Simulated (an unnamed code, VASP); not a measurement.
Pt2Br3 in VASP and in the unnamed code

Contents of INCAR:

```
  ALGO = Normal
  EDIFF = 1E-7
  EDIFFG = -0.01
  ENCUT = 500
  GGA = PE
  GGA_COMPAT = F
  IBRION = 2
  ISIF = 3
  ISMEAR = 0
  LASPH = T
  LCHARG = F
  LREAL = F
  LWAVE = F
  NELM = 120
  NELMIN = 4
  NSW = 100
  PREC = Accurate
  SIGMA = 0.1
```

File KPOINTS:

```
k-points
0
Gamma
  12 12 4
```

Contents of POSCAR:

```
Pt2Br3
1.0
    3.9918925029      0.0000000000      0.0000000000
   -1.9959462514      3.4570803166      0.0000000000
    0.0000000000      0.0000000000      9.0313691569
Pt Br
2 3
Direct
    0.3333333333      0.6666666667      0.1657006741
    0.6666666667      0.3333333333      0.8342993259
    0.0000000000      0.0000000000      0.0000000000
    0.3333333333      0.6666666667      0.6965645917
    0.6666666667      0.3333333333      0.3034354083
```

Input for the unnamed code:

```yaml
crystal:
  lattice:
    - [3.9918925029, 0.0, 0.0]
    - [-1.9959462514, 3.4570803166, 0.0]
    - [0.0, 0.0, 9.0313691569]
  atoms:
    - { symbol: Pt, position: [0.3333333333, 0.6666666667, 0.1657006741] }
    - { symbol: Pt, position: [0.6666666667, 0.3333333333, 0.8342993259] }
    - { symbol: Br, position: [0.0, 0.0, 0.0] }
    - { symbol: Br, position: [0.3333333333, 0.6666666667, 0.6965645917] }
    - { symbol: Br, position: [0.6666666667, 0.3333333333, 0.3034354083] }
basis:
  ecutwfc: 420
kpoints:
  mp_grid: { grid: [12, 12, 4] }
hamiltonian:
  xc: pbe
scf:
  occupations: { method: gaussian, width: 0.1 }
output:
  forces: true
  stress: true
  eigenvalues: true
relax:
  adjacent_minimum: "off"
  f_tol: 0.01
  max_steps: 80
  cell: { stress_tol: 0.05 }
```

Alike in both runs: task relaxation of cell and atoms; functional PBE; k mesh 12 × 12 × 4; occupations gaussian, width 0.1 eV; no spin polarisation.

|  | VASP | unnamed code |
| --- | --- | --- |
| version | VASP 6.6.1 | unnamed code |
| potentials or method | VASP PAW PBE potentials, release 64 (Pt, Br) | scalar-relativistic, plane waves, PAW |
| plane-wave cutoff (eV) | 500 | 420 |
| valence electrons in the cell | 41 | 57 |

|  | VASP | unnamed code | unnamed code less VASP |
| --- | --- | --- | --- |
| gap on the k mesh at the Fermi level, each at its own relaxed structure (eV) | none | none | - |
| relaxed volume (Å³/atom) | 25.55 | 26.01 | +0.455 |
| relaxed length of the cell vector where the two differ most in proportion (Å) | 9.330 | 9.487 | +0.1571 |

A gap of «none» marks a metal or a gap that the smearing closes. VASP's potentials hold 41 valence electrons a cell and the unnamed code's 57, so a difference there can come from the potentials and not from the codes.

Neither program's run includes spin-orbit coupling.

Run times:

|  | VASP | unnamed code |
| --- | --- | --- |
| wall time | not given | 53 s |
| run on | 1 core | 1 thread |
| processor | Intel Xeon 6975P-C (Granite Rapids) | Intel Xeon 6975P-C (Granite Rapids) |
| launch command | `mpirun -np 1 vasp_std > vasp.out` | `dft run input.yaml --threads 1 --pin off --max-ram 2560MiB --backend cpu --events-out ev --progress --plain --runs-dir out` |

Each run was timed once on a shared host, so it is rough. The unnamed code's time covers its whole relaxation, of 7 steps. The unnamed code was a development build.
